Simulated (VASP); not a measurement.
# ZnAu (P4/mmm) in VASP: single point with PBE

Aim: the single point of ZnAu with PBE.

All numbers are computed with VASP 6.6.1; they aren't measurements. Logs are shortened: lines on timing, memory, paths and dates and some standing lists are left out, and cuts for length are marked.

### 1 The cell of the first run

Symmetry: P4/mmm, No. 123, tetragonal system. The conventional cell has a = 3.179 Å, b = 3.179 Å, c = 3.211 Å, α = 90.00°, β = 90.00°, γ = 90.00°. Zn (site symmetry 4/mmm) has 8 Au at 2.76 Å and 6 Zn at 3.18 to 3.21 Å within 3.6 Å. Within 3.6 Å of Au (site symmetry 4/mmm) lie 8 Zn at 2.76 Å and 6 Au at 3.18 to 3.21 Å.

### 2 Single point, PBE, non-collinear spin, zero start, spin-orbit coupling

INCAR reads:

```
SYSTEM = ZnAu
PREC = Accurate ; ENCUT = 520
EDIFF = 1E-7 ; ISMEAR = 0
SIGMA = 0.05 ; LREAL = .False.
LASPH = .True. ; NELM = 150
ALGO = Normal ; ISIF = 2
LWAVE = .False. ; LCHARG = .False.
LNONCOLLINEAR = .True. ; MAGMOM = 0 0 0 0 0 0
LORBIT = 11 ; LSORBIT = .True.
GGA_COMPAT = .False. ; LORBMOM = .True.
LMAXMIX = 4 ; GGA = PE
NBANDS = 35
```

KPOINTS reads:

```
Automatic mesh
0
Gamma
  10 10 10
  0 0 0
```

POSCAR reads:

```
ZnAu
1.0
    3.1793056056      0.0000000000      0.0000000000
    0.0000000000      3.1793056056      0.0000000000
    0.0000000000      0.0000000000      3.2110986617
Zn Au
1 1
Direct
    0.5000000000      0.5000000000      0.5000000000
    0.0000000000      0.0000000000      0.0000000000
```

Potentials or basis: VASP PAW PBE potentials, release 64 (Zn, Au).

Command:

```console
> cat potpaw_PBE.64/Zn/POTCAR potpaw_PBE.64/Au/POTCAR > POTCAR
> mpirun -np 1 vasp_ncl > vasp.out
```

OUTCAR:

```text
SYSTEM = ZnAu
   PREC = Accurate
   ENCUT = 520
   EDIFF = 1E-7
   ISMEAR = 0
   LREAL = .False.
   LASPH = .True.
   NELM = 150
   ISIF = 2
   LNONCOLLINEAR = .True.
   LORBIT = 11
   LSORBIT = .True.
   GGA = PE

 ion  position               nearest neighbor table
   1  0.500  0.500  0.500-   2 2.76   2 2.76   2 2.76   2 2.76   2 2.76   2 2.76   2 2.76   2 2.76

   2  0.000  0.000  0.000-   1 2.76   1 2.76   1 2.76   1 2.76   1 2.76   1 2.76   1 2.76   1 2.76

  LATTYP: Found a simple tetragonal cell.
 ALAT       =     3.1793056056
 C/A-ratio  =     1.0100000000

  Lattice vectors:

 A1 = (   3.1793056056,   0.0000000000,   0.0000000000)
 A2 = (   0.0000000000,   3.1793056056,   0.0000000000)
 A3 = (   0.0000000000,   0.0000000000,   3.2110986617)

Analysis of symmetry for initial positions (statically):
=====================================================================
 Subroutine PRICEL returns:
 Original cell was already a primitive cell.

 Routine SETGRP: Setting up the symmetry group for a
 simple tetragonal supercell.

 Subroutine GETGRP returns: Found 16 space group operations
 (whereof 16 operations were pure point group operations)
 out of a pool of 16 trial point group operations.

The static configuration has the point symmetry D_4h.

Analysis of symmetry for dynamics (positions and initial velocities):
=====================================================================
 Subroutine PRICEL returns:
 Original cell was already a primitive cell.

 Routine SETGRP: Setting up the symmetry group for a
 simple tetragonal supercell.

 Subroutine GETGRP returns: Found 16 space group operations
 (whereof 16 operations were pure point group operations)
 out of a pool of 16 trial point group operations.

The dynamic configuration has the point symmetry D_4h.

Analysis of structural, dynamic, and magnetic symmetry:
=====================================================================
 Subroutine PRICEL returns:
 Original cell was already a primitive cell.

 Routine SETGRP: Setting up the symmetry group for a
 simple tetragonal supercell.

 Subroutine GETGRP returns: Found 16 space group operations
 (whereof 16 operations were pure point group operations)
 out of a pool of 16 trial point group operations.

The overall configuration has the point symmetry D_4h.

 Subroutine INISYM returns: Found 16 space group operations
 (whereof 16 operations are pure point group operations),
 and found     1 'primitive' translations

----------------------------------------------------------------------------------------

                                     Primitive cell

  volume of cell :      32.4577

  direct lattice vectors                    reciprocal lattice vectors
     3.179305606  0.000000000  0.000000000     0.314534091  0.000000000  0.000000000
     0.000000000  3.179305606  0.000000000     0.000000000  0.314534091  0.000000000
     0.000000000  0.000000000  3.211098662     0.000000000  0.000000000  0.311419892

  length of vectors
     3.179305606  3.179305606  3.211098662     0.314534091  0.314534091  0.311419892

  position of ions in fractional coordinates (direct lattice)
     0.500000000  0.500000000  0.500000000
     0.000000000  0.000000000  0.000000000

  ion indices of the primitive-cell ions
   primitive index   ion index
                 1           1
                 2           2

----------------------------------------------------------------------------------------

 KPOINTS: Automatic mesh

Automatic generation of k-mesh.
 Grid dimensions read from file:
 generate k-points for:   10   10   10

 Generating k-lattice:

  Cartesian coordinates                     Fractional coordinates (reciprocal lattice)
[... 100 lines left out ...]
 number of electron      23.0000037 magnetization      -0.0000000     -0.0000000     -0.0000000

 number of electron      23.0000037 magnetization       0.0000000      0.0000000     -0.0000000

 number of electron      23.0000037 magnetization       0.0000000     -0.0000000     -0.0000000

 Free energy of the ion-electron system (eV)
  ---------------------------------------------------
  ext. energy  EPLUGINS =         0.00000000
  ---------------------------------------------------
  free energy    TOTEN  =        -5.03939722 eV

  energy without entropy =       -5.03853407  energy(sigma->0) =       -5.03896565

 E-fermi :   6.6394     XC(G=0): -12.1513

 val. band max:        6.6342995879   @ k =   0.3000   0.2000   0.4000
 cond. band min:       6.6654295966   @ k =   0.3000   0.1000   0.1000
 fundamental gap:      0.0311300087
 Fermi energy:         6.6393938278

 k-point     1 :       0.0000    0.0000    0.0000
  band No.  band energies     occupation
      1      -3.6407      1.00000
      2      -3.6407      1.00000
      3      -1.3733      1.00000
      4      -1.3733      1.00000
      5      -1.3731      1.00000
      6      -1.3731      1.00000
[... 901 lines left out ...]
     34      21.3814      0.00000
     35      21.7398      0.00000

 [... further k-points ...]

------------------------ aborting loop because EDIFF is reached ----------------------------------------

  FORCE on cell =-STRESS in cart. coord.  units (eV):
  Direction    XX          YY          ZZ          XY          YZ          ZX
  --------------------------------------------------------------------------------------
  -------------------------------------------------------------------------------------
  Total       -0.2421538     -0.2421538     -0.0738160      0.0000000     -0.0000000      0.0000000
  in kB      -11.9531838    -11.9531838     -3.6437023      0.0000000     -0.0000000      0.0000000
  external PRESSURE =      -9.1833566 kB  Pullay stress =       0.0000000 kB

 VOLUME and BASIS-vectors are now :
 -----------------------------------------------------------------------------
  energy-cutoff  :      520.00
  volume of cell :       32.46
      direct lattice vectors                 reciprocal lattice vectors
     3.179305606  0.000000000  0.000000000     0.314534091  0.000000000  0.000000000
     0.000000000  3.179305606  0.000000000     0.000000000  0.314534091  0.000000000
     0.000000000  0.000000000  3.211098662     0.000000000  0.000000000  0.311419892

 POSITION                                       TOTAL-FORCE (eV/Angst)
 -----------------------------------------------------------------------------------
      1.58965      1.58965      1.60555         0.000000      0.000000      0.000000
      0.00000      0.00000      0.00000         0.000000      0.000000      0.000000
 -----------------------------------------------------------------------------------
    total drift:                                0.000000     -0.000000     -0.000000

  FREE ENERGIE OF THE ION-ELECTRON SYSTEM (eV)
  ---------------------------------------------------
  free  energy   TOTEN  =        -5.0393972237 eV

  energy  without entropy=       -5.0385340697  energy(sigma->0) =       -5.03896565

 orbital moment (x)

 # of ion     p       d       tot
 ----------------------------------------
  1        -0.000  -0.000  -0.000
  2         0.000  -0.000  -0.000
 ----------------------------------------
           -0.000  -0.000  -0.000

 orbital moment (y)

 # of ion     p       d       tot
 ----------------------------------------
  1         0.000   0.000   0.000
  2         0.000  -0.000  -0.000
 ----------------------------------------
            0.000   0.000   0.000

 orbital moment (z)

 # of ion     p       d       tot
 ----------------------------------------
  1         0.000   0.000   0.000
  2         0.000   0.000   0.000
 ----------------------------------------
            0.000   0.000   0.000

 Spin-Orbit-Coupling matrix elements

 Ion:    1  E_soc:     -0.0087766
 l=   1
     0.0000000    -0.0003393    -0.0003404
    -0.0003393     0.0000000    -0.0003393
    -0.0003404    -0.0003393     0.0000000
 l=   2
     0.0000000    -0.0002591     0.0000000    -0.0002591    -0.0008651
    -0.0002591     0.0000000    -0.0006450    -0.0002602    -0.0002178
     0.0000000    -0.0006450     0.0000000    -0.0006450     0.0000000
    -0.0002591    -0.0002602    -0.0006450     0.0000000    -0.0002178
    -0.0008651    -0.0002178     0.0000000    -0.0002178     0.0000000
 l=   3
     0.0000000     0.0000000     0.0000000     0.0000000     0.0000000     0.0000000     0.0000000
     0.0000000     0.0000000     0.0000000     0.0000000     0.0000000     0.0000000     0.0000000
     0.0000000     0.0000000     0.0000000     0.0000000     0.0000000     0.0000000     0.0000000
     0.0000000     0.0000000     0.0000000     0.0000000     0.0000000     0.0000000     0.0000000
     0.0000000     0.0000000     0.0000000     0.0000000     0.0000000     0.0000000     0.0000000
     0.0000000     0.0000000     0.0000000     0.0000000     0.0000000     0.0000000     0.0000000
     0.0000000     0.0000000     0.0000000     0.0000000     0.0000000     0.0000000     0.0000000

 Ion:    2  E_soc:     -0.5734882
 l=   1
     0.0000000    -0.0281995    -0.0281712
    -0.0281995     0.0000000    -0.0281995
    -0.0281712    -0.0281995     0.0000000
 l=   2
     0.0000000    -0.0135159     0.0000000    -0.0135159    -0.0539620
    -0.0135159     0.0000000    -0.0402526    -0.0136080    -0.0135334
     0.0000000    -0.0402526     0.0000000    -0.0402526     0.0000000
    -0.0135159    -0.0136080    -0.0402526     0.0000000    -0.0135334
    -0.0539620    -0.0135334     0.0000000    -0.0135334     0.0000000
 l=   3
     0.0000000     0.0000000     0.0000000     0.0000000     0.0000000     0.0000000     0.0000000
     0.0000000     0.0000000     0.0000000     0.0000000     0.0000000     0.0000000     0.0000000
     0.0000000     0.0000000     0.0000000     0.0000000     0.0000000     0.0000000     0.0000000
     0.0000000     0.0000000     0.0000000     0.0000000     0.0000000     0.0000000     0.0000000
     0.0000000     0.0000000     0.0000000     0.0000000     0.0000000     0.0000000     0.0000000
     0.0000000     0.0000000     0.0000000     0.0000000     0.0000000     0.0000000     0.0000000
     0.0000000     0.0000000     0.0000000     0.0000000     0.0000000     0.0000000     0.0000000

 total charge

# of ion       s       p       d       tot
------------------------------------------
    1        0.516   0.417   9.764  10.697
    2        0.614   0.376   8.690   9.681
--------------------------------------------------
tot          1.130   0.794  18.454  20.378

 magnetization (x)

# of ion       s       p       d       tot
------------------------------------------
    1        0.000   0.000  -0.000  -0.000
    2        0.000   0.000   0.000   0.000
--------------------------------------------------
tot          0.000   0.000   0.000   0.000

 magnetization (y)

# of ion       s       p       d       tot
------------------------------------------
    1        0.000  -0.000   0.000   0.000
    2        0.000   0.000   0.000   0.000
--------------------------------------------------
tot          0.000  -0.000   0.000   0.000

 magnetization (z)

# of ion       s       p       d       tot
------------------------------------------
    1       -0.000   0.000  -0.000  -0.000
    2       -0.000   0.000   0.000  -0.000
--------------------------------------------------
tot         -0.000   0.000  -0.000  -0.000
```

Run time: 75 s. Hardware: 1 thread of Intel Xeon 6975P-C (Granite Rapids), shared host; peak memory 0.35 GiB.

What came out:

```
Free energy                                           : -5.0394 eV
Pressure                                              : -0.9 GPa
Net moment                                            : 0.00 μB per cell
Valence electrons inside the program's atomic spheres : Zn 10.70; Au 9.68
```

Moments on the atoms (μB; x, y, z):
```
Zn  0.00 0.00 0.00
Au  0.00 0.00 0.00
```
